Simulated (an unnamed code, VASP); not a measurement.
Two plane-wave programs on AlFe3B

```
CELL_PARAMETERS angstrom
3.82232 0.00000 0.00000
0.00000 3.82232 0.00000
0.00000 0.00000 3.82232
ATOMIC_POSITIONS crystal
Al 0.50000 0.50000 0.50000
Fe 0.50000 0.00000 0.00000
Fe 0.00000 0.50000 0.00000
Fe 0.00000 0.00000 0.50000
B 0.00000 0.00000 0.00000
```

Alike in both runs: task relaxation of cell and atoms; functional PBE; k mesh 10 × 10 × 10; occupations gaussian, width 0.1 eV; no spin polarisation.

```csv
,VASP,unnamed code
version,VASP 6.6.1,unnamed code
potentials or method,"VASP PAW PBE potentials, release 64 (Al, Fe, B)","scalar-relativistic, plane waves, PAW"
plane-wave cutoff (eV),600,420
valence electrons in the cell,30,54
```

```tsv
	VASP	unnamed code	unnamed code less VASP
gap on the k mesh at the Fermi level, each at its own relaxed structure (eV)	none	none	-
relaxed volume (Å³/atom)	10.81	10.79	-0.021
relaxed length of the cell vector where the two differ most in proportion (Å)	3.781	3.778	-0.0025
```

A gap of «none» marks a metal or a gap that the smearing closes. VASP's potentials hold 30 valence electrons a cell and the unnamed code's 54, so a difference there can come from the potentials and not from the codes.

How long it took:

- unnamed code: 39 s of wall time on 1 thread of an Arm Neoverse V1, started by `dft run input.yaml --threads 1 --pin off --max-ram 2560MiB --backend cpu --events-out ev --progress --plain --runs-dir out`.

Each time is that of a single run on a host shared with other jobs, which can slow it. The unnamed code's time covers its whole relaxation, of 5 steps. The unnamed code was a development build. These times show the scale of the cost.
